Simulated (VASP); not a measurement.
# Cr (Im-3m) in VASP: notebook, part 2 of 2

VASP 6.6.1. Earlier steps stand in the parts before.

## 3. Single point, LDA

The input, INCAR:

```
SYSTEM = Cr
PREC     = Accurate       ! precision mode
ENCUT    = 500            ! plane-wave cutoff, eV
EDIFF    = 1E-6           ! SCF threshold, eV
ISMEAR   = 0              ! smearing method
SIGMA    = 0.1            ! smearing width, eV
LREAL    = .False.        ! projectors in reciprocal space
LASPH    = .True.         ! aspherical terms in the spheres
NELM     = 120            ! most SCF steps
ALGO     = Normal         ! electronic algorithm
ISIF     = 2              ! what is computed and relaxed
LWAVE    = .False.        ! write WAVECAR
LCHARG   = .False.        ! write CHGCAR
GGA      = CA             ! functional
NBANDS   = 12             ! bands
GGA_COMPAT= .False.
```

The input, KPOINTS:

```
regular mesh
0
Gamma
  16 16 16
  0 0 0
```

The input, POSCAR:

```
Cr
1.0
   -1.3942485114      1.3942485114      1.3942485114
    1.3942485114     -1.3942485114      1.3942485114
    1.3942485114      1.3942485114     -1.3942485114
Cr
1
Direct
    0.0000000000      0.0000000000      0.0000000000
```

Potentials or basis: VASP PAW LDA potentials, release 64 (Cr_pv).

Launch:

```bash
$ cat potpaw_LDA.64/Cr_pv/POTCAR > POTCAR
$ mpirun -np 1 vasp_std > vasp.out
```

OUTCAR:

```text
SYSTEM = Cr
   PREC = Accurate
   ENCUT = 500
   EDIFF = 1E-6
   ISMEAR = 0
   LREAL = .False.
   LASPH = .True.
   NELM = 120
   ISIF = 2
   GGA = CA

 ion  position               nearest neighbor table
   1  0.000  0.000  0.000-

  LATTYP: Found a body centered cubic cell.
 ALAT       =     2.7884970228

  Lattice vectors:

 A1 = (  -1.3942485114,   1.3942485114,   1.3942485114)
 A2 = (   1.3942485114,  -1.3942485114,   1.3942485114)
 A3 = (   1.3942485114,   1.3942485114,  -1.3942485114)

Analysis of symmetry for initial positions (statically):
=====================================================================
 Subroutine PRICEL returns:
 Original cell was already a primitive cell.

 Routine SETGRP: Setting up the symmetry group for a
 body centered cubic supercell.

 Subroutine GETGRP returns: Found 48 space group operations
 (whereof 48 operations were pure point group operations)
 out of a pool of 48 trial point group operations.

The static configuration has the point symmetry O_h .

Analysis of symmetry for dynamics (positions and initial velocities):
=====================================================================
 Subroutine PRICEL returns:
 Original cell was already a primitive cell.

 Routine SETGRP: Setting up the symmetry group for a
 body centered cubic supercell.

 Subroutine GETGRP returns: Found 48 space group operations
 (whereof 48 operations were pure point group operations)
 out of a pool of 48 trial point group operations.

The dynamic configuration has the point symmetry O_h .

 Subroutine INISYM returns: Found 48 space group operations
 (whereof 48 operations are pure point group operations),
 and found     1 'primitive' translations

----------------------------------------------------------------------------------------

                                     Primitive cell

[... 113 lines left out ...]
   GGA     = CA    functional components
   LHFCALC =     F    Hartree Fock is set to
   AEXX    =    0.0000 exact exchange contribution
   IVDW    =     0    specifies the selected vdW correction
   LEPSILON=     F    determine dielectric tensor
   LRPA    =     F    only Hartree local field effects (RPA)
 non-spin polarized calculation
 Gauss-broadening in eV      SIGMA  =   0.10
  energy-cutoff  :      500.00
  volume of cell :       10.84
 maximum number of plane-waves:       285
 NGX is ok and might be reduce to    18
   NGX =  9   NGY =  9   NGZ =  9

 number of electron      12.0000011 magnetization

 Free energy of the ion-electron system (eV)
  ---------------------------------------------------
  ext. energy  EPLUGINS =         0.00000000
  ---------------------------------------------------
  free energy    TOTEN  =       -10.63180046 eV

  energy without entropy =      -10.62789640  energy(sigma->0) =      -10.62984843

 E-fermi :  11.6965     XC(G=0): -14.3776

 val. band max:       11.6937615707   @ k =  -0.2500   0.2500   0.1250
 cond. band min:      11.7464357733   @ k =   0.3750   0.0625   0.0625
 fundamental gap:      0.0526742026
 Fermi energy:        11.6964856446

 k-point     1 :       0.0000    0.0000    0.0000
  band No.  band energies     occupation
      1     -30.5145      2.00000
      2     -30.5145      2.00000
      3     -30.5145      2.00000
      4       3.7268      2.00000
      5      10.7233      2.00000
      6      10.7233      2.00000
      7      10.7233      2.00000
      8      12.9016      0.00000
      9      12.9016      0.00000
     10      17.1149      0.00000
     11      34.5536      0.00000
     12      34.5536      0.00000
[... 331 lines left out ...]
 k-point    24 :       0.2500    0.1875    0.0000
  band No.  band energies     occupation
      1     -31.4144      2.00000
      2     -30.8784      2.00000
      3     -30.6119      2.00000
      4       7.8050      2.00000
      5       9.2976      2.00000
      6      10.0150      2.00000
      7      12.5534      0.00000
      8      13.4046      0.00000
      9      15.2748      0.00000
     10      17.1143      0.00000
     11      26.2892      0.00000
     12      27.9203      0.00000

 [... further k-points ...]

------------------------ aborting loop because EDIFF is reached ----------------------------------------

  FORCE on cell =-STRESS in cart. coord.  units (eV):
  Direction    XX          YY          ZZ          XY          YZ          ZX
  --------------------------------------------------------------------------------------
  -------------------------------------------------------------------------------------
  Total       -0.0044638     -0.0044638     -0.0044638      0.0000000      0.0000000      0.0000000
  in kB       -0.6596861     -0.6596861     -0.6596861      0.0000000      0.0000000      0.0000000
  external PRESSURE =      -0.6596861 kB  Pullay stress =       0.0000000 kB

 VOLUME and BASIS-vectors are now :
 -----------------------------------------------------------------------------
  energy-cutoff  :      500.00
  volume of cell :       10.84
      direct lattice vectors                 reciprocal lattice vectors
    -1.394248511  1.394248511  1.394248511     0.000000000  0.358616126  0.358616126
     1.394248511 -1.394248511  1.394248511     0.358616126  0.000000000  0.358616126
     1.394248511  1.394248511 -1.394248511     0.358616126  0.358616126  0.000000000

 POSITION                                       TOTAL-FORCE (eV/Angst)
 -----------------------------------------------------------------------------------
      0.00000      0.00000      0.00000        -0.000000      0.000000     -0.000000
 -----------------------------------------------------------------------------------
    total drift:                                0.000000      0.000000      0.000000

  FREE ENERGIE OF THE ION-ELECTRON SYSTEM (eV)
  ---------------------------------------------------
  free  energy   TOTEN  =       -10.6318004580 eV

  energy  without entropy=      -10.6278963997  energy(sigma->0) =      -10.62984843
```

stdout:

```text
POSCAR found type information on POSCAR Cr
 POSCAR found :  1 types and       1 ions
 scaLAPACK will be used
 LDA part: xc-table for (Slater(with rela. corr.)+CA(PZ))
 , standard interpolation
 POSCAR, INCAR and KPOINTS ok, starting setup
 FFT: planning ... GRIDC
 FFT: planning ... GRID_SOFT
 FFT: planning ... GRID
 WAVECAR not read
 entering main loop
```

It took 24 s on 1 thread of Intel Xeon 8259CL, shared host; peak memory 0.13 GiB.

What came out:

```yaml
Free_energy: -10.6318 eV
Pressure: -0.1 GPa
Band_gap_on_the_k_mesh: zero (band 6 reaches 14.43 eV, above the bottom of band 7 at 10.72 eV)
```

Caveat: the run has no spin polarisation. Spin polarisation is off, so any magnetic state and its effect on volume and gap are missing.

## 4. Single point, LDA

The input, INCAR:

```
SYSTEM = Cr
PREC = Accurate ; ENCUT = 500
EDIFF = 1E-6 ; ISMEAR = 0
SIGMA = 0.2 ; LREAL = .FALSE.
LASPH = .TRUE. ; NELM = 120
ALGO = Normal ; ISIF = 2
LWAVE = .FALSE. ; LCHARG = .FALSE.
NBANDS = 12 ; GGA_COMPAT = .FALSE.
```

The input, KPOINTS:

```
Automatic mesh
0
G
  16 16 16
  0 0 0
```

POSCAR is that of step 3.

Launch:

```bash
$ cat potpaw_LDA.64/Cr_pv/POTCAR > POTCAR
$ mpirun -np 1 vasp_std > vasp.out
```

Wall time 22 s (1 thread of Intel Xeon 8259CL, shared host); peak memory 0.13 GiB.

It converged, with:

```yaml
Free_energy: -10.6370 eV
Pressure: 0.0 GPa
Band_gap_on_the_k_mesh: zero (band 6 reaches 14.43 eV, above the bottom of band 7 at 10.72 eV)
```

Levels at points of the mesh, in eV from the Fermi level:
| k point | band 2 | band 3 | band 4 | band 5 | band 6 | band 7 | band 8 | band 9 | band 10 | band 11 |
| --- | --- | --- | --- | --- | --- | --- | --- | --- | --- | --- |
| (0.00, 0.00, 0.00) | -42.22 | -42.22 | -7.98 | -0.99 | -0.99 | -0.99 | 1.19 | 1.19 | 5.41 | 22.84 |
| (0.50, 0.00, 0.00) | -42.58 | -42.23 | -4.75 | -2.68 | 1.23 | 1.40 | 1.57 | 3.15 | 5.40 | 10.76 |
| (0.50, 0.50, 0.50) | -43.01 | -43.01 | -4.74 | -4.74 | 2.72 | 2.72 | 2.72 | 5.41 | 11.23 | 11.23 |

Caveat: the run has no spin polarisation.

## 5. Summary

```csv
smearing,gap on the mesh (eV),pressure (GPa)
gaussian 0.03 eV,none,0.0
gaussian 0.1 eV,none,-0.1
gaussian 0.2 eV,none,0.0
```

Alike in all rows: task single point; level LDA; potentials or basis VASP PAW LDA potentials, release 64 (Cr_pv); no spin polarisation; cell as given; k mesh 16 × 16 × 16; cutoff (eV) 500.

Every run on the cell as given and a fine mesh finds a metal.

Caveats: the run has no spin polarisation.

Total energies depend on the potentials used, so only differences within one code and one set of settings carry meaning.
